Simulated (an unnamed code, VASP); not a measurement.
## One calculation of Tl5Ga, two programs

```
Tl Ga
1.0
     5.64037    0.00000    0.00000
    -2.82018    4.88470    0.00000
     0.00000    0.00000    7.69222
Tl Ga
5 1
Direct
  0.00000 0.00000 0.30391
  0.00000 0.00000 0.69609
  0.50000 0.00000 0.00000
  0.00000 0.50000 0.00000
  0.50000 0.50000 0.00000
  0.00000 0.00000 0.00000
```

Alike in both runs: task relaxation of cell and atoms; functional PBE; k mesh 6 × 6 × 2; occupations gaussian, width 0.1 eV; no spin polarisation.

```csv
,VASP,unnamed code
version,VASP 6.6.1,unnamed code
potentials or method,"VASP PAW PBE potentials, release 64 (Tl_d, Ga_d)","scalar-relativistic, plane waves, PAW"
plane-wave cutoff (eV),600,420
valence electrons in the cell,78,78
```

The unnamed code gave:

```
gap on the k mesh at the Fermi level, each at its own relaxed structure (eV)  : none
relaxed volume (Å³/atom)                                                      : 51.32
relaxed length of the cell vector where the two differ most in proportion (Å) : 8.674
```

Task: Estimate VASP's values.

Result: gap on the k mesh at the Fermi level, each at its own relaxed structure (eV): none; relaxed volume (Å³/atom): 51.75; relaxed length of the cell vector where the two differ most in proportion (Å): 8.701.

A gap of «none» marks a metal or a gap that the smearing closes.

The k mesh is coarse, so the values compare programs but aren't converged. Neither program's run includes spin-orbit coupling. Noted on VASP's run: the volume moved by over 15 %.

How long it took:

|  | VASP | unnamed code |
| --- | --- | --- |
| wall time | not given | 59 s |
| run on | 1 core | 1 thread |
| processor | Intel Xeon Platinum 8488C (Sapphire Rapids) | AMD EPYC 7B13 (Zen 3) |
| launch command | `mpirun -np 1 vasp_std > vasp.out` | `dft run input.yaml --threads 1 --pin off --max-ram 2560MiB --backend cpu --events-out ev --progress --plain --runs-dir out` |

Each time is that of a single run on a host shared with other jobs, which can slow it. The unnamed code's time covers its whole relaxation, of 8 steps. The unnamed code was a development build. These times show the scale of the cost.
